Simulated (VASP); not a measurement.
# NbSeS: single point with PBE+D3(BJ)

NbSeS, a slab with vacuum:

```xyz
3
Lattice="3.6138 0.0000 0.0000 -1.8069 3.1296 0.0000 0.0000 0.0000 32.0000" Properties=species:S:1:pos:R:3 pbc="T T T"
Nb    0.0000    0.0000   16.0876
S     0.0000    2.0864   17.5040
Se    0.0000    2.0864   14.4085
```

This cell differs from its parent crystal: biaxial strain +0.070, then relaxed in part.

* Program: VASP 6.6.1
* Task: single point
* Functional: PBE
* Dispersion: D3(BJ)
* Potentials or basis: VASP PAW PBE potentials, release 64 (Nb_sv, S, Se)
* Cutoff: 400 eV
* k mesh: 15 × 15 × 1
* Occupations: gaussian, width 0.1 eV
* Spin: no spin polarisation

```yaml
Largest_force: 0.012 eV/Å
Band_gap_on_the_k_mesh: zero (an odd number of electrons rules out a gap without spin polarisation)
Dispersion_energy_per_atom: -0.282 eV
```

Forces in eV/Å, atoms in the order of the input:
```
Nb   0.000  0.000  0.012
S    0.000  0.000 -0.011
Se   0.000  0.000 -0.001
```

Levels at points of the mesh, in eV from the Fermi level:
| k point | band 8 | band 9 | band 10 | band 11 | band 12 | band 13 | band 14 | band 15 | band 16 | band 17 |
| --- | --- | --- | --- | --- | --- | --- | --- | --- | --- | --- |
| (0.00, 0.00, 0.00) | -2.77 | -2.77 | -1.27 | -1.27 | -0.90 | 1.17 | 2.51 | 2.51 | 2.91 | 2.91 |

Run time: 2.9 min on 1 thread of Intel(R) Xeon(R) 6975P-C (Granite Rapids), with other jobs on the host, peak memory 0.42 GiB.

Caveat: the cell differs from its parent crystal (biaxial strain +0.070, then relaxed in part).
